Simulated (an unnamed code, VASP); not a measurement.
## One calculation of ScCdC4N4, two programs

```xyz
10
Lattice="7.4826 0.0000 0.0000 0.0000 7.4826 0.0000 0.0000 0.0000 3.2419" Properties=species:S:1:pos:R:3 pbc="T T T"
Sc    3.7413    3.7413    0.0000
Cd    0.0000    0.0000    0.0000
C     1.4149    6.0677    0.0000
C     6.0677    1.4149    0.0000
C     1.4149    1.4149    0.0000
C     6.0677    6.0677    0.0000
N     2.2422    5.2404    0.0000
N     5.2404    2.2422    0.0000
N     2.2422    2.2422    0.0000
N     5.2404    5.2404    0.0000
```

Alike in both runs: task relaxation of cell and atoms; functional PBE; k mesh 2 × 2 × 6; occupations gaussian, width 0.1 eV; no spin polarisation.

|  | VASP | unnamed code |
| --- | --- | --- |
| version | VASP 6.6.1 | unnamed code |
| potentials or method | VASP PAW PBE potentials, release 64 (Sc_sv, Cd, C, N), cutoff 600 eV | scalar-relativistic, plane waves, PAW |
| valence electrons in the cell | 59 | 67 |

|  | VASP | unnamed code | unnamed code less VASP |
| --- | --- | --- | --- |
| gap on the k mesh at the Fermi level, each at its own relaxed structure (eV) | none | none | - |
| relaxed volume (Å³/atom) | 23.58 | 23.42 | -0.160 |
| relaxed length of the cell vector where the two differ most in proportion (Å) | 3.667 | 3.654 | -0.0127 |

A gap of «none» marks a metal or a gap that the smearing closes. VASP's potentials hold 59 valence electrons a cell and the unnamed code's 67, so a difference there can come from the potentials and not from the codes.

The k mesh is coarse, so the values compare programs but aren't converged. Noted on VASP's run: the standard files for N, O and F lose accuracy on very short bonds; the volume moved by over 15 %.

How long it took:

|  | VASP | unnamed code |
| --- | --- | --- |
| wall time | not given | 56 s |
| run on | 1 core | 1 thread |
| processor | Intel Xeon 6975P-C (Granite Rapids) | Intel Xeon Platinum 8488C (Sapphire Rapids) |
| launch command | `mpirun -np 1 vasp_std > vasp.out` | `dft run input.yaml --threads 1 --pin off --max-ram 2560MiB --backend cpu --events-out ev --progress --plain --runs-dir out` |

Each run was timed once on a shared host, so it is rough. The unnamed code's time covers its whole relaxation, of 8 steps. The unnamed code was a development build.
